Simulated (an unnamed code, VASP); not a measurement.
**WS2: VASP beside the unnamed code**

```
W S
1.0
     3.15959    0.00000    0.00000
    -1.57980    2.73629    0.00000
     0.00000    0.00000   23.80376
W S
2 4
Cartesian
  0.0000 0.0000 6.0759
  3.1596 -1.8242 12.1678
  0.0000 1.8242 7.6519
  0.0000 1.8242 4.5000
  3.1596 0.0000 13.7438
  3.1596 0.0000 10.5919
```

Alike in both runs: task single point; functional PBE; dispersion D3(BJ); k mesh 9 × 9 × 1; occupations gaussian, width 0.05 eV; no spin polarisation.

|  | VASP | unnamed code |
| --- | --- | --- |
| version | VASP 6.6.1 | unnamed code |
| potentials or method | VASP PAW PBE potentials, release 64 (W_sv, S), cutoff 400 eV | scalar-relativistic, plane waves, PAW |
| valence electrons in the cell | 52 | 52 |

|  | VASP | unnamed code | unnamed code less VASP |
| --- | --- | --- | --- |
| gap on the k mesh at the Fermi level (eV) | 1.47 | 1.45 | -0.017 |
| least direct gap on the mesh (eV) | 1.84 | 1.84 | -0.002 |
| rms of the force components (eV/Å) | 0.023 | 0.024 | +0.0008 |

Spin-orbit coupling is off throughout.

Time and hardware:

- unnamed code: 19 s of wall time on 1 thread of an Arm Neoverse N1, started by `dft run input.yaml --threads 1 --pin off --max-ram 3072MiB --backend cpu --events-out ev --progress --plain --runs-dir out`.

Each run was timed once on a shared host, so it is rough. A run may also have computed things that aren't shown. The unnamed code was a development build. These times show the scale of the cost.
